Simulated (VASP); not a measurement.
Sb, 1 atom in the cell. The structure is cubic, space group Pm-3m (No. 221). The conventional cell has a = 3.160 Å, b = 3.160 Å, c = 3.160 Å, α = 90.00°, β = 90.00°, γ = 90.00°. Within 4.2 Å of Sb (site symmetry m-3m) lie 6 Sb at 3.16 Å. This isn't the form of Sb at room conditions, which is rhombohedral.

* Program: VASP 6.6.1
* Task: single point
* Functional: r2SCAN0
* Potentials or basis: VASP PAW PBE potentials, release 64 (Sb)
* Cutoff: 500 eV
* k mesh: 5 × 5 × 5
* Occupations: fermi-dirac, width 0.05 eV
* Spin: no spin polarisation
* Dipole correction: no
* Grid for exact exchange (PRECFOCK): Normal
* Second try: not_converged
* Further INCAR settings: ALGO = All; EDIFF = 1e-06; NBANDS = 8
* Share of exact exchange: 0.25

Potentials or basis: VASP PAW PBE potentials, release 64 (Sb).

Run with:

```console
$ cat potpaw_PBE.64/Sb/POTCAR > POTCAR
$ cp INCAR.step1 INCAR
$ mpirun -np 4 vasp_std > vasp.out
$ cp INCAR.step2 INCAR
$ mpirun -np 4 vasp_std > vasp.out
```

Hardware: 4 MPI ranks on Intel(R) Xeon(R) 6975P-C (Granite Rapids) (shared host).

**Question.** How long does it take, and how much memory?

**Answer.** Wall time 43 s on 4 MPI ranks on Intel(R) Xeon(R) 6975P-C (Granite Rapids) (shared host), peak memory 0.14 GiB a rank. Counts: k points 10.
